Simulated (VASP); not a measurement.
BW2, 6 atoms in the cell. Symmetry: I4/mcm, No. 140, tetragonal system. Conventional cell: a = 5.638 Å, b = 5.638 Å, c = 4.818 Å, α = 90.00°, β = 90.00°, γ = 90.00°. B (site symmetry 422) has 2 B at 2.41 Å and 8 W at 2.41 Å within 3.2 Å. Within 3.2 Å of W (site symmetry m2m) lie 4 B at 2.41 Å and 11 W at 2.71 to 3.08 Å. 

| Quantity | Value |
| --- | --- |
| Program | VASP 6.6.1 |
| Task | relaxation of the atoms |
| Functional | r2SCAN |
| Potentials or basis | VASP PAW PBE potentials, release 64 (B, W_sv) |
| Cutoff | 520 eV |
| k mesh | 9 × 9 × 9 |
| Occupations | fermi-dirac, width 0.1 eV |
| Spin | no spin polarisation |
| Dipole correction | no |
| Further INCAR settings | ALGO = Normal; EDIFF = 1e-07; IBRION = 2; EDIFFG = -0.01; NSW = 50 |

Potentials or basis: VASP PAW PBE potentials, release 64 (B, W_sv).

The run is started by

```console
$ cat potpaw_PBE.64/B/POTCAR potpaw_PBE.64/W_sv/POTCAR > POTCAR
$ cp INCAR.step1 INCAR
$ mpirun -np 4 vasp_std > vasp.out
$ cp INCAR.step2 INCAR
$ mpirun -np 4 vasp_std > vasp.out
```

Hardware: 4 MPI ranks on Intel(R) Xeon(R) 6975P-C (Granite Rapids), with other jobs on the host.

Q: How long does it take, and how much memory?

A: It took 2.5 min on 4 MPI ranks on Intel(R) Xeon(R) 6975P-C (Granite Rapids), on a shared host, peak memory 0.34 GiB a rank. Counts: k points 75, ion steps 2.
